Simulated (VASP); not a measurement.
# Al2Ru (P1) in VASP: a series of runs

Runs on Al2Ru. Level: r2SCAN. Tasks: single point.

Everything below comes from runs of VASP 6.6.1. Logs are shortened: lines on timing, memory, paths and dates and some standing lists are left out, and cuts for length are marked.

## Step 1: The cell of the first run

The typed cell holds 3 atoms: a = 4.813 Å, b = 4.757 Å, c = 4.767 Å, α = 141.91°, β = 141.93°, γ = 55.21°.

## Step 2: Single point, r2SCAN

POSCAR reads:

```
Al2Ru
1.0
   -1.5807629707      1.5969807111      4.2558240651
    1.5463810982     -1.5467208207      4.2245396220
    1.5614469953      1.5274048453     -4.2372475064
Al Ru
2 1
Direct
    0.6367552543      0.6869735162      0.0161113137
    0.3120922035      0.3647170365      0.0264437770
    0.0003896391     -0.0061878737      0.0201273540
```

INCAR.step1 reads:

```
SYSTEM = Al2Ru
PREC = Accurate
ENCUT = 520
ISMEAR = 0
SIGMA = 0.1
LREAL = .FALSE.
LASPH = .TRUE.
NELM = 80
NBANDS = 17
GGA = PE
ALGO = Normal
EDIFF = 1E-4
LWAVE = .TRUE.
LCHARG = .FALSE.
```

INCAR.step2 reads:

```
SYSTEM = Al2Ru
PREC = Accurate
ENCUT = 520
EDIFF = 1E-7
ISMEAR = 0
SIGMA = 0.1
LREAL = .FALSE.
LASPH = .TRUE.
NELM = 80
ALGO = Normal
ISIF = 2
LWAVE = .FALSE.
LCHARG = .FALSE.
METAGGA = R2SCAN
LMIXTAU = .TRUE.
NBANDS = 17
ISTART = 1
```

KPOINTS reads:

```
regular mesh
0
G
  4 4 6
  0 0 0
```

Potentials or basis: VASP PAW PBE potentials, release 64 (Al, Ru_pv).

Run with:

```sh
$ cat potpaw_PBE.64/Al/POTCAR potpaw_PBE.64/Ru_pv/POTCAR > POTCAR
$ cp INCAR.step1 INCAR
$ mpirun -np 1 vasp_std > vasp.out
$ cp INCAR.step2 INCAR
$ mpirun -np 1 vasp_std > vasp.out
```

OUTCAR:

```text
SYSTEM = Al2Ru
   PREC = Accurate
   ENCUT = 520
   EDIFF = 1E-7
   ISMEAR = 0
   LREAL = .FALSE.
   LASPH = .TRUE.
   NELM = 80
   ISIF = 2
   METAGGA = R2SCAN
   ISTART = 1

 ion  position               nearest neighbor table
   1  0.637  0.687  0.016-   3 2.54   3 2.60   2 2.61   3 2.61   2 2.64   2 2.65   2 2.66   3 2.72
                             2 2.79   3 2.83
   2  0.312  0.365  0.026-   3 2.48   3 2.58   3 2.60   1 2.61   1 2.64   1 2.65   1 2.66   3 2.74
                             1 2.79   3 2.87
   3  0.000  0.994  0.020-   2 2.48   1 2.54   2 2.58   2 2.60   1 2.60   1 2.61   1 2.72   2 2.74
                             1 2.83   2 2.87

  LATTYP: Found a triclinic cell.
 ALAT       =     3.1245004882
 B/A-ratio  =     1.4016778738
 C/A-ratio  =     1.5225279593
 COS(alpha) =     0.0000895917
 COS(beta)  =     0.3218545664
 COS(gamma) =     0.7046161261

  Lattice vectors:

 A1 = (  -0.0193159754,   3.1243855564,   0.0185765587)
 A2 = (   3.0885121181,   3.1050695810,   0.0058686743)
 A3 = (  -1.5463810982,   1.5467208207,  -4.2245396220)

Analysis of symmetry for initial positions (statically):
=====================================================================
 Subroutine PRICEL returns:
 Original cell was already a primitive cell.

 Routine SETGRP: Setting up the symmetry group for a
 triclinic supercell.

 Subroutine GETGRP returns: Found  1 space group operations
 (whereof  1 operations were pure point group operations)
 out of a pool of  2 trial point group operations.

The static configuration has the point symmetry C_1 .

Analysis of symmetry for dynamics (positions and initial velocities):
=====================================================================
 Subroutine PRICEL returns:
 Original cell was already a primitive cell.

 Routine SETGRP: Setting up the symmetry group for a
 triclinic supercell.

 Subroutine GETGRP returns: Found  1 space group operations
 (whereof  1 operations were pure point group operations)
 out of a pool of  2 trial point group operations.

The dynamic configuration has the point symmetry C_1 .

 Subroutine INISYM returns: Found  1 space group operations
 (whereof  1 operations are pure point group operations),
 and found     1 'primitive' translations

----------------------------------------------------------------------------------------

                                     Primitive cell

  volume of cell :      41.1687

[... 89 lines left out ...]
   NELM   =     80;   NELMIN=  2; NELMDL=  0     # of ELM steps
   EDIFF  = 0.1E-06   stopping-criterion for ELM
   LREAL  =      F    real-space projection
   EDIFFG = 0.1E-05   stopping-criterion for IOM
   NSW    =      0    number of steps for IOM
   IBRION =     -1    ionic relax: 0-MD 1-quasi-New 2-CG
   NFREE  =      0    steps in history (QN), initial steepest desc. (CG)
   ISIF   =      2    stress and relaxation
   ISYM   =      2    0-nonsym 1-usesym 2-fastsym
   POTIM  = 0.5000    time-step for ionic-motion
   TEBEG  =    0.0;   TEEND  =   0.0 temperature during run
   PSTRESS=    0.0 pullay stress
   NELECT =      20.0000    total number of electrons
   NUPDOWN=      -1.0000    fix difference up-down
   EMIN   =  10.00;   EMAX   =-10.00  energy-range for DOS
   EFERMI =   0.00;   METHOD = LEGACY
   ISMEAR =     0;   SIGMA  =   0.10  broadening in eV -4-tet -1-fermi 0-gaus
   EFERMI_NEDOS =   21; number of points for ismear=-14 and -15
   IALGO  =     38    algorithm
   IMIX   =      4    mixing-type and parameters
     AMIX     =   0.40;   BMIX     =  1.00
     AMIX_MAG =   1.60;   BMIX_MAG =  1.00
  volume/ion in A,a.u.               =      13.72        92.61
  Fermi-wavevector in a.u.,A,eV,Ry     =   1.286952  2.431987 22.534602  1.656246
  Thomas-Fermi vector in A             =   2.418996
   LORBIT       =      0    0 simple, 1 ext, 2 COOP (PROOUT), +10 PAW based schemes
   METAGGA = R2SCAN    functional components
   LHFCALC =     F    Hartree Fock is set to
   AEXX    =    0.0000 exact exchange contribution
   IVDW    =     0    specifies the selected vdW correction
   LEPSILON=     F    determine dielectric tensor
   LRPA    =     F    only Hartree local field effects (RPA)
 non-spin polarized calculation
 Gauss-broadening in eV      SIGMA  =   0.10
  energy-cutoff  :      520.00
  volume of cell :       41.17
 maximum number of plane-waves:      1128
   NGX = 17   NGY = 17   NGZ = 17

 number of electron      19.9999999 magnetization

 Free energy of the ion-electron system (eV)
  ---------------------------------------------------
  ext. energy  EPLUGINS =         0.00000000
  ---------------------------------------------------
  free energy    TOTEN  =       -41.03741608 eV

  energy without entropy =      -41.03529395  energy(sigma->0) =      -41.03635502

 E-fermi :  10.5675     XC(G=0): -12.8593

 val. band max:       10.5298883896   @ k =  -0.2500   0.2500   0.0000
 cond. band min:      10.6033204756   @ k =   0.5000   0.5000   0.1667
 fundamental gap:      0.0734320860
 Fermi energy:        10.5674951217

 k-point     1 :       0.0000    0.0000    0.0000
  band No.  band energies     occupation
      1     -33.4265      2.00000
      2     -33.4157      2.00000
      3     -33.3978      2.00000
      4      -1.0512      2.00000
      5       4.9320      2.00000
      6       6.7687      2.00000
[... 457 lines left out ...]
      4       1.8486      2.00000
      5       4.5275      2.00000
      6       6.4343      2.00000
[... 9 lines left out ...]
     16      19.9503      0.00000
     17      20.3660      0.00000

 [... further k-points ...]

------------------------ aborting loop because EDIFF is reached ----------------------------------------

  FORCE on cell =-STRESS in cart. coord.  units (eV):
  Direction    XX          YY          ZZ          XY          YZ          ZX
  --------------------------------------------------------------------------------------
  -------------------------------------------------------------------------------------
  Total        0.6760442      0.3948393     -1.0733942      0.1313971     -0.6554415      0.3762637
  in kB       26.3098672     15.3661077    -41.7736857      5.1136291    -25.5080630     14.6431963
  external PRESSURE =      -0.0325703 kB  Pullay stress =       0.0000000 kB

 VOLUME and BASIS-vectors are now :
 -----------------------------------------------------------------------------
  energy-cutoff  :      520.00
  volume of cell :       41.17
      direct lattice vectors                 reciprocal lattice vectors
    -1.580762971  1.596980711  4.255824065     0.002459555  0.319388222  0.116036550
     1.546381098 -1.546720821  4.224539622     0.322263580  0.001283506  0.119218415
     1.561446995  1.527404845 -4.237247506     0.323767420  0.322068112 -0.000596127

 POSITION                                       TOTAL-FORCE (eV/Angst)
 -----------------------------------------------------------------------------------
      0.08092     -0.02106      5.54380        -0.237522      0.455954     -0.967748
      0.11194     -0.02532      2.75692        -0.522801      0.273219      0.728540
      1.56762     -1.50579      4.11477         0.760323     -0.729173      0.239208
 -----------------------------------------------------------------------------------
    total drift:                                0.000145      0.000095      0.000129

  FREE ENERGIE OF THE ION-ELECTRON SYSTEM (eV)
  ---------------------------------------------------
  free  energy   TOTEN  =       -41.0374160802 eV

  energy  without entropy=      -41.0352939535  energy(sigma->0) =      -41.03635502
```

It took 2.3 min on 1 thread of Intel Xeon Platinum 8375C at 2.90GHz (Ice Lake), shared host; peak memory 0.22 GiB.

Results:

```
Free energy            : -41.0374 eV
Pressure               : 0.0 GPa
Largest force          : 1.096 eV/Å
Band gap on the k mesh : 0.07 eV, indirect (least direct gap 0.67 eV)
```

Forces on the atoms (eV/Å):
```
Al  -0.238  0.456 -0.968
Al  -0.523  0.273  0.729
Ru   0.760 -0.729  0.239
```

Levels at points of the mesh, in eV from the valence-band top:
```
           k point  band 8  band 9  band 10  band 11  band 12  band 13
(0.00, 0.00, 0.00)   -2.14   -2.00    -0.95     2.49     4.54     6.29
(0.50, 0.00, 0.00)   -2.86   -2.46    -1.49     0.77     3.31     5.29
(0.00, 0.50, 0.00)   -2.91   -2.53    -1.53     0.81     3.22     5.49
(0.50, 0.50, 0.00)   -3.34   -1.24    -0.11     0.56     1.86     2.04
(0.00, 0.00, 0.50)   -3.30   -1.54    -0.26     0.56     1.79     2.15
(0.50, 0.00, 0.50)   -2.85   -2.51    -1.53     0.83     3.31     5.34
(0.00, 0.50, 0.50)   -2.94   -2.48    -1.48     0.74     3.11     5.50
(0.50, 0.50, 0.50)   -1.68   -1.62    -0.92     3.26     3.46     6.22
```

Caveat: the k points lie up to 0.54 Å⁻¹ apart; the PAW data sets were made with another functional, which shifts forces and pressure a little.

## Step 3: Single point, r2SCAN

POSCAR is that of step 2.

INCAR.step1 reads:

```
SYSTEM = Al2Ru
PREC     = Accurate       ! precision mode
ENCUT    = 660            ! plane-wave cutoff, eV
ISMEAR   = 0              ! smearing method
SIGMA    = 0.1            ! smearing width, eV
LREAL    = .False.        ! projectors in reciprocal space
LASPH    = .True.         ! aspherical terms in the spheres
NELM     = 120            ! most SCF steps
NBANDS   = 18             ! bands
GGA      = PE             ! functional
ALGO     = Normal         ! electronic algorithm
EDIFF    = 1E-5           ! SCF threshold, eV
LWAVE    = .True.         ! write WAVECAR
LCHARG   = .False.        ! write CHGCAR
GGA_COMPAT= .False.
```

INCAR.step2 reads:

```
SYSTEM = Al2Ru
PREC     = Accurate       ! precision mode
ENCUT    = 660            ! plane-wave cutoff, eV
EDIFF    = 1E-6           ! SCF threshold, eV
ISMEAR   = 0              ! smearing method
SIGMA    = 0.1            ! smearing width, eV
LREAL    = .False.        ! projectors in reciprocal space
LASPH    = .True.         ! aspherical terms in the spheres
NELM     = 120            ! most SCF steps
ALGO     = Normal         ! electronic algorithm
ISIF     = 2              ! what is computed and relaxed
LWAVE    = .False.        ! write WAVECAR
LCHARG   = .True.         ! write CHGCAR
METAGGA  = R2SCAN         ! meta-GGA
LMIXTAU  = .True.       
LELF     = .True.         ! ELF
LVHAR    = .True.       
NBANDS   = 18             ! bands
ISTART   = 1            
GGA_COMPAT= .False.
```

KPOINTS reads:

```
regular mesh
0
Gamma
  1 1 1
  0 0 0
```

Potentials or basis: VASP PAW PBE potentials, release 64 (Al, Ru_sv).

Run with:

```sh
$ cat potpaw_PBE.64/Al/POTCAR potpaw_PBE.64/Ru_sv/POTCAR > POTCAR
$ cp INCAR.step1 INCAR
$ mpirun -np 1 vasp_gam > vasp.out
$ cp INCAR.step2 INCAR
$ mpirun -np 1 vasp_gam > vasp.out
```

OUTCAR:

```text
SYSTEM = Al2Ru
   PREC = Accurate
   ENCUT = 660
   EDIFF = 1E-6
   ISMEAR = 0
   LREAL = .False.
   LASPH = .True.
   NELM = 120
   ISIF = 2
   METAGGA = R2SCAN
   ISTART = 1

 ion  position               nearest neighbor table
   1  0.637  0.687  0.016-   3 2.54   3 2.60   2 2.61   3 2.61   2 2.64   2 2.65   2 2.66   3 2.72
                             2 2.79   3 2.83
   2  0.312  0.365  0.026-   3 2.48   3 2.58   3 2.60   1 2.61   1 2.64   1 2.65   1 2.66   3 2.74
                             1 2.79   3 2.87
   3  0.000  0.994  0.020-   2 2.48   1 2.54   2 2.58   2 2.60   1 2.60   1 2.61   1 2.72   2 2.74
                             1 2.83   2 2.87

  LATTYP: Found a triclinic cell.
 ALAT       =     3.1245004882
 B/A-ratio  =     1.4016778738
 C/A-ratio  =     1.5225279593
 COS(alpha) =     0.0000895917
 COS(beta)  =     0.3218545664
 COS(gamma) =     0.7046161261

  Lattice vectors:

 A1 = (  -0.0193159754,   3.1243855564,   0.0185765587)
 A2 = (   3.0885121181,   3.1050695810,   0.0058686743)
 A3 = (  -1.5463810982,   1.5467208207,  -4.2245396220)

Analysis of symmetry for initial positions (statically):
[... 149 lines left out ...]
  energy without entropy =      -39.48489680  energy(sigma->0) =      -39.48489680

 E-fermi :  13.2939     XC(G=0): -12.7163

 val. band max:       12.7534938101   @ k =   0.0000   0.0000   0.0000
 cond. band min:      14.5861951648   @ k =   0.0000   0.0000   0.0000
 fundamental gap:      1.8327013546
 Fermi energy:        13.2938504132

 k-point     1 :       0.0000    0.0000    0.0000
  band No.  band energies     occupation
      1     -61.0908      2.00000
      2     -31.2730      2.00000
      3     -29.9890      2.00000
      4     -29.9339      2.00000
      5      -0.6004      2.00000
      6       6.6531      2.00000
[... 10 lines left out ...]
     17      18.8265      0.00000
     18      18.9393      0.00000

------------------------ aborting loop because EDIFF is reached ----------------------------------------

  FORCE on cell =-STRESS in cart. coord.  units (eV):
  Direction    XX          YY          ZZ          XY          YZ          ZX
  --------------------------------------------------------------------------------------
  -------------------------------------------------------------------------------------
  Total       -1.1355029     -1.2288322      8.2644524     -0.2102721     -0.6898517      0.3022712
  in kB      -44.1907947    -47.8229236    321.6308044     -8.1832367    -26.8472166     11.7636024
  external PRESSURE =      76.5390287 kB  Pullay stress =       0.0000000 kB

 VOLUME and BASIS-vectors are now :
 -----------------------------------------------------------------------------
  energy-cutoff  :      660.00
  volume of cell :       41.17
      direct lattice vectors                 reciprocal lattice vectors
    -1.580762971  1.596980711  4.255824065     0.002459555  0.319388222  0.116036550
     1.546381098 -1.546720821  4.224539622     0.322263580  0.001283506  0.119218415
     1.561446995  1.527404845 -4.237247506     0.323767420  0.322068112 -0.000596127

 POSITION                                       TOTAL-FORCE (eV/Angst)
 -----------------------------------------------------------------------------------
      0.08092     -0.02106      5.54380        -0.115976      0.363444     -3.897303
      0.11194     -0.02532      2.75692        -0.286275      0.027090      4.000991
      1.56762     -1.50579      4.11477         0.402251     -0.390534     -0.103687
 -----------------------------------------------------------------------------------
    total drift:                                0.000005      0.000088      0.000018

  FREE ENERGIE OF THE ION-ELECTRON SYSTEM (eV)
  ---------------------------------------------------
  free  energy   TOTEN  =       -39.4848967955 eV

  energy  without entropy=      -39.4848967955  energy(sigma->0) =      -39.48489680
```

OSZICAR.step1:

```text
N       E                     dE             d eps       ncg     rms          rms(c)
DAV:   1     0.198070745102E+03    0.19807E+03   -0.16159E+04    36   0.144E+03
DAV:   2    -0.125941251159E+02   -0.21066E+03   -0.20658E+03    38   0.371E+02
DAV:   3    -0.182235861451E+02   -0.56295E+01   -0.55884E+01    40   0.624E+01
DAV:   4    -0.183075346151E+02   -0.83948E-01   -0.82973E-01    38   0.782E+00
DAV:   5    -0.183090621512E+02   -0.15275E-02   -0.15269E-02    38   0.107E+00    0.185E+01
DAV:   6    -0.172340345387E+02    0.10750E+01   -0.25735E+00    36   0.690E+00    0.121E+01
DAV:   7    -0.169733652567E+02    0.26067E+00   -0.14260E+00    36   0.106E+01    0.276E+00
DAV:   8    -0.169075965876E+02    0.65769E-01   -0.45561E-01    36   0.354E+00    0.773E-01
DAV:   9    -0.169080242090E+02   -0.42762E-03   -0.13702E-02    36   0.878E-01    0.193E-01
DAV:  10    -0.169076169558E+02    0.40725E-03   -0.60558E-03    36   0.316E-01    0.113E-01
DAV:  11    -0.169075740203E+02    0.42935E-04   -0.67288E-04    36   0.127E-01    0.267E-02
DAV:  12    -0.169075719944E+02    0.20259E-05   -0.35440E-05    28   0.273E-02
   1 F= -.16907572E+02 E0= -.16907572E+02  d E =-.422448E-10
```

It took 27 s on 1 thread of Intel Xeon Platinum 8488C (Sapphire Rapids), shared host; peak memory 0.24 GiB.

Results:

```yaml
Free_energy: -39.4849 eV
Pressure: 7.7 GPa
Largest_force: 4.011 eV/Å
Band_gap_on_the_k_mesh: 1.83 eV
```

Forces on the atoms (eV/Å):
```
Al  -0.116  0.363 -3.897
Al  -0.286  0.027  4.001
Ru   0.402 -0.391 -0.104
```

Caveat: the k points lie up to 2.87 Å⁻¹ apart; the PAW data sets were made with another functional, which shifts forces and pressure a little. A k mesh can miss the band edges.
